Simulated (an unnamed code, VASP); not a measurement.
## Be4Se3 in VASP and in the unnamed code

INCAR

```
SYSTEM = Be4Se3
PREC     = Accurate       ! precision mode
ENCUT    = 600            ! plane-wave cutoff, eV
EDIFF    = 1E-7           ! SCF threshold, eV
ISMEAR   = 0              ! smearing method
SIGMA    = 0.2            ! smearing width, eV
LREAL    = .False.        ! projectors in reciprocal space
LASPH    = .True.         ! aspherical terms in the spheres
NELM     = 100            ! most SCF steps
ALGO     = Normal         ! electronic algorithm
ISIF     = 3              ! what is computed and relaxed
LWAVE    = .False.        ! write WAVECAR
LCHARG   = .False.        ! write CHGCAR
GGA      = PE             ! functional
IBRION   = 2              ! ionic algorithm
NSW      = 36             ! ionic steps
EDIFFG   = -0.08          ! ionic threshold
```

The input KPOINTS:

```
Automatic mesh
0
Gamma
  3 3 3
  0 0 0
```

Contents of POSCAR:

```
Be4Se3
1.0
    4.9857160200      0.0000000000      0.0000000000
    0.0000000000      4.9857160200      0.0000000000
    0.0000000000      0.0000000000      4.9857160200
Be Se
4 3
Direct
    0.5000000000      0.0000000000      0.0000000000
    0.0000000000      0.5000000000      0.0000000000
    0.0000000000      0.0000000000      0.5000000000
    0.0000000000      0.0000000000      0.0000000000
    0.0000000000      0.5000000000      0.5000000000
    0.5000000000      0.0000000000      0.5000000000
    0.5000000000      0.5000000000      0.0000000000
```

Input for the unnamed code:

```yaml
crystal:
  lattice:
    - [4.98571602, 0.0, 0.0]
    - [0.0, 4.98571602, 0.0]
    - [0.0, 0.0, 4.98571602]
  atoms:
    - { symbol: Be, position: [0.5, 0.0, 0.0] }
    - { symbol: Be, position: [0.0, 0.5, 0.0] }
    - { symbol: Be, position: [0.0, 0.0, 0.5] }
    - { symbol: Be, position: [0.0, 0.0, 0.0] }
    - { symbol: Se, position: [0.0, 0.5, 0.5] }
    - { symbol: Se, position: [0.5, 0.0, 0.5] }
    - { symbol: Se, position: [0.5, 0.5, 0.0] }
basis:
  ecutwfc: 420
kpoints:
  mp_grid: { grid: [3, 3, 3] }
hamiltonian:
  xc: pbe
scf:
  occupations: { method: gaussian, width: 0.2 }
  lower_state_search: "off"
output:
  forces: true
  stress: true
  eigenvalues: true
relax:
  adjacent_minimum: "off"
  f_tol: 0.08
  max_steps: 16
  cell: { stress_tol: 0.8 }
```

Alike in both runs: task relaxation of cell and atoms; functional PBE; k mesh 3 × 3 × 3; occupations gaussian, width 0.2 eV; no spin polarisation.

|  | VASP | unnamed code |
| --- | --- | --- |
| version | VASP 6.6.1 | unnamed code |
| potentials or method | VASP PAW PBE potentials, release 64 (Be, Se), cutoff 600 eV | scalar-relativistic, plane waves, PAW |
| valence electrons in the cell | 26 | 56 |

|  | VASP | unnamed code | unnamed code less VASP |
| --- | --- | --- | --- |
| gap on the k mesh at the Fermi level, each at its own relaxed structure (eV) | none | none | - |
| relaxed volume (Å³/atom) | 14.86 | 14.68 | -0.184 |
| relaxed length of the cell vector where the two differ most in proportion (Å) | 4.703 | 4.684 | -0.0195 |

A gap of «none» marks a metal or a gap that the smearing closes. VASP's potentials hold 26 valence electrons a cell and the unnamed code's 56, so a difference there can come from the potentials and not from the codes.

The k mesh is coarse, so the values compare programs but aren't converged. Noted on VASP's run: the volume moved by over 15 %.

How long it took:

|  | VASP | unnamed code |
| --- | --- | --- |
| wall time | not given | 7 s |
| run on | 1 core | 1 thread |
| processor | Intel Xeon 8259CL | Intel Xeon Platinum 8259CL (Skylake/Cascade Lake) |
| launch command | `mpirun -np 1 vasp_std > vasp.out` | `dft run input.yaml --threads 1 --pin off --max-ram 2560MiB --backend cpu --events-out ev --progress --plain --runs-dir out` |

Each time is that of a single run on a host shared with other jobs, which can slow it. The unnamed code's time covers its whole relaxation, of 4 steps. The unnamed code was a development build. These times show the scale of the cost.
